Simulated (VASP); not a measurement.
# SnSe2 in VASP: settings compared

The runs below take SnSe2 through single point, with r2SCAN, HSE06.

Everything below comes from runs of VASP 6.6.1. Logs are shortened: lines on timing, memory, paths and dates and some standing lists are left out, and cuts for length are marked.

## Step 1: The cell of the first run

The cell holds a slab with vacuum, 3 atoms: a = 3.797 Å, b = 3.797 Å, c = 30.065 Å, α = 90.00°, β = 90.00°, γ = 120.00°.

## Step 2: Single point, r2SCAN (strain -1.0%)

File POSCAR:

```
SnSe2
1.0
    3.7968413870      0.0000000000      0.0000000000
   -1.8984206935      3.2881610953      0.0000000000
    0.0000000000      0.0000000000     30.0650267632
Sn Se
1 2
Direct
    0.0000000000      0.0000000000      0.2993511388
    0.3333333333      0.6666666667      0.3521109358
    0.6666666667      0.3333333333      0.2465913418
```

File INCAR.step1:

```
PREC     = Accurate       # precision mode
ENCUT    = 520            # plane-wave cutoff, eV
ISMEAR   = 0              # smearing method
SIGMA    = 0.01           # smearing width, eV
LREAL    = False          # projectors in reciprocal space
LASPH    = True           # aspherical terms in the spheres
NELM     = 80             # most SCF steps
LDIPOL   = True         
IDIPOL   = 3            
DIPOL    = 0.5 0.5 0.299
NBANDS   = 20             # bands
GGA      = PE             # functional
ALGO     = Normal         # electronic algorithm
EDIFF    = 1E-4           # SCF threshold, eV
LWAVE    = True           # write WAVECAR
LCHARG   = False          # write CHGCAR
```

File INCAR.step2:

```
PREC     = Accurate       # precision mode
ENCUT    = 520            # plane-wave cutoff, eV
EDIFF    = 1E-6           # SCF threshold, eV
ISMEAR   = 0              # smearing method
SIGMA    = 0.01           # smearing width, eV
LREAL    = False          # projectors in reciprocal space
LASPH    = True           # aspherical terms in the spheres
NELM     = 80             # most SCF steps
ALGO     = Normal         # electronic algorithm
ISIF     = 2              # what is computed and relaxed
LWAVE    = False          # write WAVECAR
LCHARG   = False          # write CHGCAR
LDIPOL   = True         
IDIPOL   = 3            
DIPOL    = 0.5 0.5 0.299
METAGGA  = R2SCAN         # meta-GGA
LMIXTAU  = True         
NBANDS   = 20             # bands
ISTART   = 1
```

File KPOINTS:

```
Automatic mesh
0
Gamma
  12 12 1
```

Potentials or basis: VASP PAW PBE potentials, release 64 (Sn_d, Se).

On the command line:

```console
$ cat potpaw_PBE.64/Sn_d/POTCAR potpaw_PBE.64/Se/POTCAR > POTCAR
$ cp INCAR.step1 INCAR
$ mpirun -np 1 vasp_std > vasp.out
$ cp INCAR.step2 INCAR
$ mpirun -np 1 vasp_std > vasp.out
```

OUTCAR:

```text
PREC = Accurate
   ENCUT = 520
   EDIFF = 1E-6
   ISMEAR = 0
   LREAL = False
   LASPH = True
   NELM = 80
   ISIF = 2
   METAGGA = R2SCAN
   ISTART = 1

 ion  position               nearest neighbor table
   1  0.000  0.000  0.299-   2 2.71   3 2.71   3 2.71   2 2.71   3 2.71   2 2.71
   2  0.333  0.667  0.352-   1 2.71   1 2.71   1 2.71
   3  0.667  0.333  0.247-   1 2.71   1 2.71   1 2.71

  LATTYP: Found a hexagonal cell.
 ALAT       =     3.7968413870
 C/A-ratio  =     7.9184310585

  Lattice vectors:

 A1 = (   3.7968413870,   0.0000000000,   0.0000000000)
 A2 = (  -1.8984206935,   3.2881610953,   0.0000000000)
 A3 = (   0.0000000000,   0.0000000000,  30.0650267632)

Analysis of symmetry for initial positions (statically):
=====================================================================
 Subroutine PRICEL returns:
 Original cell was already a primitive cell.

 Routine SETGRP: Setting up the symmetry group for a
 hexagonal supercell.

 Subroutine GETGRP returns: Found 12 space group operations
 (whereof  6 operations were pure point group operations)
 out of a pool of 24 trial point group operations.

The static configuration has the point symmetry C_3v.
 The point group associated with its full space group is D_3d.

Analysis of symmetry for dynamics (positions and initial velocities):
=====================================================================
 Subroutine PRICEL returns:
 Original cell was already a primitive cell.

 Routine SETGRP: Setting up the symmetry group for a
 hexagonal supercell.

 Subroutine GETGRP returns: Found 12 space group operations
 (whereof  6 operations were pure point group operations)
 out of a pool of 24 trial point group operations.

The dynamic configuration has the point symmetry C_3v.
 The point group associated with its full space group is D_3d.

 Subroutine INISYM returns: Found 12 space group operations
 (whereof  6 operations are pure point group operations),
 and found     1 'primitive' translations

----------------------------------------------------------------------------------------

                                     Primitive cell

  volume of cell :     375.3506

  direct lattice vectors                    reciprocal lattice vectors
     3.796841387  0.000000000  0.000000000     0.263376817  0.152060676  0.000000000
    -1.898420694  3.288161095  0.000000000     0.000000000  0.304121353  0.000000000
     0.000000000  0.000000000 30.065026763     0.000000000  0.000000000  0.033261238
[... 85 lines left out ...]
   NFREE  =      0    steps in history (QN), initial steepest desc. (CG)
   ISIF   =      2    stress and relaxation
   ISYM   =      2    0-nonsym 1-usesym 2-fastsym
   POTIM  = 0.5000    time-step for ionic-motion
   TEBEG  =    0.0;   TEEND  =   0.0 temperature during run
   PSTRESS=    0.0 pullay stress
   NELECT =      26.0000    total number of electrons
   NUPDOWN=      -1.0000    fix difference up-down
   EMIN   =  10.00;   EMAX   =-10.00  energy-range for DOS
   EFERMI =   0.00;   METHOD = LEGACY
   ISMEAR =     0;   SIGMA  =   0.01  broadening in eV -4-tet -1-fermi 0-gaus
   EFERMI_NEDOS =   21; number of points for ismear=-14 and -15
   IALGO  =     38    algorithm
   IMIX   =      4    mixing-type and parameters
     AMIX     =   0.40;   BMIX     =  1.00
     AMIX_MAG =   1.60;   BMIX_MAG =  1.00
  volume/ion in A,a.u.               =     125.12       844.33
  Fermi-wavevector in a.u.,A,eV,Ry     =   0.672337  1.270532  6.150334  0.452037
  Thomas-Fermi vector in A             =   1.748426
   LORBIT       =      0    0 simple, 1 ext, 2 COOP (PROOUT), +10 PAW based schemes
   METAGGA = R2SCAN    functional components
   LHFCALC =     F    Hartree Fock is set to
   AEXX    =    0.0000 exact exchange contribution
   IVDW    =     0    specifies the selected vdW correction
   LEPSILON=     F    determine dielectric tensor
   LRPA    =     F    only Hartree local field effects (RPA)
 non-spin polarized calculation
 Gauss-broadening in eV      SIGMA  =   0.01
  energy-cutoff  :      520.00
  volume of cell :      375.35
 maximum number of plane-waves:     10154
   NGX = 15   NGY = 15   NGZ =111

 dipolmoment           0.000000      0.000000      0.000000 electrons x Angstroem

 number of electron      26.0000001 magnetization

 dipolmoment           0.000000      0.000000     -0.000002 electrons x Angstroem

 Free energy of the ion-electron system (eV)
  ---------------------------------------------------
  ext. energy  EPLUGINS =         0.00000000
  ---------------------------------------------------
  free energy    TOTEN  =       -54.57831562 eV

  energy without entropy =      -54.57831562  energy(sigma->0) =      -54.57831562

 E-fermi :  -4.1624     XC(G=0):  -2.2894

 val. band max:       -4.2128542999   @ k =   0.0833   0.0000   0.0000
 cond. band min:      -3.1078647138   @ k =   0.5000   0.0000   0.0000
 fundamental gap:      1.1049895861
 Fermi energy:        -4.1623771511

 k-point     1 :       0.0000    0.0000    0.0000
  band No.  band energies     occupation
      1     -26.0315      2.00000
      2     -26.0314      2.00000
      3     -25.9693      2.00000
      4     -25.9634      2.00000
      5     -25.9634      2.00000
      6     -18.3590      2.00000
[... 426 lines left out ...]
     19       5.2507      0.00000
     20       5.2509      0.00000

------------------------ aborting loop because EDIFF is reached ----------------------------------------

 vacuum level on the upper side and lower side of the slab       (xc-potential included)        -0.012        -0.013

  FORCE on cell =-STRESS in cart. coord.  units (eV):
  Direction    XX          YY          ZZ          XY          YZ          ZX
  --------------------------------------------------------------------------------------
  -------------------------------------------------------------------------------------
  Total        0.7192498      0.7192498      0.0108094     -0.0000000      0.0000000     -0.0000000
  in kB        3.0701049      3.0701049      0.0461396     -0.0000000      0.0000000     -0.0000000
  external PRESSURE =       2.0621165 kB  Pullay stress =       0.0000000 kB

 VOLUME and BASIS-vectors are now :
 -----------------------------------------------------------------------------
  energy-cutoff  :      520.00
  volume of cell :      375.35
      direct lattice vectors                 reciprocal lattice vectors
     3.796841387  0.000000000  0.000000000     0.263376817  0.152060676  0.000000000
    -1.898420694  3.288161095  0.000000000     0.000000000  0.304121353  0.000000000
     0.000000000  0.000000000 30.065026763     0.000000000  0.000000000  0.033261238

 POSITION                                       TOTAL-FORCE (eV/Angst)
 -----------------------------------------------------------------------------------
      0.00000      0.00000      9.00000        -0.000000      0.000000     -0.000000
     -0.00000      2.19211     10.58622        -0.000000      0.000000      0.009742
      1.89842      1.09605      7.41378         0.000000     -0.000000     -0.009742
 -----------------------------------------------------------------------------------
    total drift:                                0.000001     -0.000000      0.000198

  FREE ENERGIE OF THE ION-ELECTRON SYSTEM (eV)
  ---------------------------------------------------
  free  energy   TOTEN  =       -54.5783156222 eV

  energy  without entropy=      -54.5783156222  energy(sigma->0) =      -54.57831562

 vacuum level on the upper side and lower side of the slab         2.060         2.059
```

OUTCAR.step1:

```text
PREC = Accurate
   ENCUT = 520
   ISMEAR = 0
   LREAL = False
   LASPH = True
   NELM = 80
   GGA = PE
   EDIFF = 1E-4

 ion  position               nearest neighbor table
[... 659 lines left out ...]
      1.89842      1.09605      7.41378         0.000000     -0.000000     -0.329986
 -----------------------------------------------------------------------------------
    total drift:                                0.000000      0.000000     -0.001934

  FREE ENERGIE OF THE ION-ELECTRON SYSTEM (eV)
  ---------------------------------------------------
  free  energy   TOTEN  =       -11.8308375597 eV

  energy  without entropy=      -11.8308375597  energy(sigma->0) =      -11.83083756

 vacuum level on the upper side and lower side of the slab         1.669         1.668
```

OSZICAR.step1:

```text
N       E                     dE             d eps       ncg     rms          rms(c)
DAV:   1     0.179230408854E+03    0.17923E+03   -0.10324E+04   904   0.964E+02
DAV:   2     0.102216163256E+02   -0.16901E+03   -0.16351E+03   976   0.209E+02
DAV:   3    -0.115035738091E+02   -0.21725E+02   -0.21647E+02   976   0.855E+01
DAV:   4    -0.120974526312E+02   -0.59388E+00   -0.59285E+00  1012   0.171E+01
DAV:   5    -0.121102290502E+02   -0.12776E-01   -0.12776E-01  1112   0.267E+00    0.498E+00
DAV:   6    -0.118534657971E+02    0.25676E+00   -0.54795E-01  1168   0.751E+00    0.323E+00
DAV:   7    -0.118354337916E+02    0.18032E-01   -0.24606E-01   912   0.320E+00    0.504E-01
DAV:   8    -0.118306002432E+02    0.48335E-02   -0.28646E-02   980   0.169E+00    0.296E-01
DAV:   9    -0.118308522449E+02   -0.25200E-03   -0.27505E-03   888   0.324E-01    0.614E-02
DAV:  10    -0.118308375597E+02    0.14685E-04   -0.16244E-04   776   0.125E-01
   1 F= -.11830838E+02 E0= -.11830838E+02  d E =-.885337E-19
```

Wall time 8.5 min (1 thread of AMD EPYC 9R45 (Zen 5), shared host); peak memory 0.5 GiB.

Results:

| Item | Value |
| --- | --- |
| Free energy | -54.5783 eV |
| Largest force | 0.010 eV/Å |
| Band gap on the k mesh | 1.10 eV (least direct gap 1.46 eV) |

Forces on the atoms (eV/Å):
```
Sn   0.000  0.000  0.000
Se   0.000  0.000  0.010
Se   0.000  0.000 -0.010
```

Caveat: the cell differs from its parent crystal (strain -1.0%); the PAW data sets were made with another functional, which shifts forces and pressure a little; spin-orbit coupling is left out, which moves the levels of the heavy elements.

## Step 3: Single point, HSE06 (strain -2.0%)

File POSCAR:

```
SnSe2
1.0
    3.7584894538      0.0000000000      0.0000000000
   -1.8792447269      3.2549473468      0.0000000000
    0.0000000000      0.0000000000     30.0650267632
Sn Se
1 2
Direct
    0.0000000000      0.0000000000      0.2993511388
    0.3333333333      0.6666666667      0.3524903192
    0.6666666667      0.3333333333      0.2462119584
```

File INCAR.step1:

```
ALGO     = Normal         # electronic algorithm
DIPOL    = 0.5 0.5 0.299
EDIFF    = 1E-5           # SCF threshold, eV
ENCUT    = 400            # plane-wave cutoff, eV
GGA      = PE             # functional
GGA_COMPAT= False        
IDIPOL   = 3            
ISIF     = 2              # what is computed and relaxed
ISMEAR   = 0              # smearing method
LASPH    = True           # aspherical terms in the spheres
LCHARG   = False          # write CHGCAR
LDIPOL   = True         
LREAL    = False          # projectors in reciprocal space
LWAVE    = True           # write WAVECAR
NBANDS   = 20             # bands
NELM     = 120            # most SCF steps
NELMDL   = -8           
PREC     = Accurate       # precision mode
SIGMA    = 0.01           # smearing width, eV
```

File INCAR.step2:

```
ALGO     = Normal         # electronic algorithm
DIPOL    = 0.5 0.5 0.299
EDIFF    = 1E-6           # SCF threshold, eV
ENCUT    = 400            # plane-wave cutoff, eV
GGA      = PE             # functional
GGA_COMPAT= False        
HFSCREEN = 0.2079         # screening, 1/A
IDIPOL   = 3            
ISIF     = 2              # what is computed and relaxed
ISMEAR   = 0              # smearing method
ISTART   = 1            
LASPH    = True           # aspherical terms in the spheres
LCHARG   = False          # write CHGCAR
LDIPOL   = True         
LHFCALC  = True           # exact exchange
LREAL    = False          # projectors in reciprocal space
LWAVE    = False          # write WAVECAR
NBANDS   = 20             # bands
NELM     = 120            # most SCF steps
PREC     = Accurate       # precision mode
PRECFOCK = Normal       
SIGMA    = 0.01           # smearing width, eV
```

File KPOINTS:

```
k-points
0
Gamma
  6 6 1
```

Potentials or basis: VASP PAW PBE potentials, release 64 (Sn_d, Se).

On the command line:

```console
$ cat potpaw_PBE.64/Sn_d/POTCAR potpaw_PBE.64/Se/POTCAR > POTCAR
$ cp INCAR.step1 INCAR
$ mpirun -np 1 vasp_std > vasp.out
$ cp INCAR.step2 INCAR
$ mpirun -np 1 vasp_std > vasp.out
```

Run time: 24 min. Hardware: 1 thread of AMD EPYC 9755, shared host; peak memory 0.48 GiB.

It converged, with:

* Free energy: -14.5380 eV
* Largest force: 0.167 eV/Å
* Band gap on the k mesh: 1.44 eV (least direct gap 1.85 eV)

Forces on the atoms (eV/Å):
```
Sn   0.000  0.000  0.000
Se   0.000  0.000 -0.167
Se   0.000  0.000  0.167
```

Levels at points of the mesh, in eV from the valence-band top:
```tsv
k point	band 9	band 10	band 11	band 12	band 13	band 14	band 15	band 16	band 17	band 18
(0.00, 0.00, 0.00)	-1.52	-0.51	-0.51	-0.05	-0.05	2.57	4.08	5.66	5.66	6.22
(0.50, 0.00, 0.00)	-5.10	-2.76	-2.51	-0.98	-0.42	1.44	4.95	6.15	6.29	6.84
```

Caveat: the cell differs from its parent crystal (strain -2.0%); the PAW data sets were made with another functional, which shifts forces and pressure a little; spin-orbit coupling is left out, which moves the levels of the heavy elements.
